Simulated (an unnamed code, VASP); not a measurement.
## Li: VASP beside the unnamed code

```
Li
1.0
     3.11100   -0.04667   -0.04667
    -1.59591    2.71754   -0.01708
    -0.07640   -0.07640    5.09300
Li
2
Direct
  0.33333 0.66667 0.25000
  0.66667 0.33333 0.75000
```

Change from the starting cell: equal xy, yz and zx shear strains of -3 %, crystal datasets.

Alike in both runs: task electric field gradients; functional PBE; k mesh 15 × 15 × 8; occupations fermi-dirac, width 0.08 eV; no spin polarisation.

```csv
,VASP,unnamed code
version,VASP 6.6.1,unnamed code
potentials or method,"VASP PAW PBE potentials, release 64 (Li_sv), cutoff 520 eV","all-electron PAW with datasets made for the crystal, scalar-relativistic"
```

|  | VASP | unnamed code | unnamed code less VASP |
| --- | --- | --- | --- |
| rms of the force components (eV/Å) | 0.008 | 0.008 | 0.0000 |

Atom by atom the forces differ by 0.000 eV/Å (rms over components). The unnamed code ran all-electron here, and VASP with PAW potentials.

Noted on VASP's run: the cutoff is under 1.25 times that of the potentials, so the pressure is a little rough.

Cost of the runs:

|  | VASP | unnamed code |
| --- | --- | --- |
| wall time | not given | 15 s |
| run on | 1 core | 1 thread |
| processor | AMD EPYC 7R43 (Zen 3) | Intel Xeon Platinum 8375C (Ice Lake) |
| launch command | `mpirun -np 1 vasp_std > vasp.out` | `dft run input.yaml --threads 1 --pin off --max-ram 3072MiB --backend cpu --events-out ev --progress --plain --runs-dir out` |

Each time is that of a single run on a shared host, so it is rough. A time includes anything else that the run computed. The unnamed code was a development build.
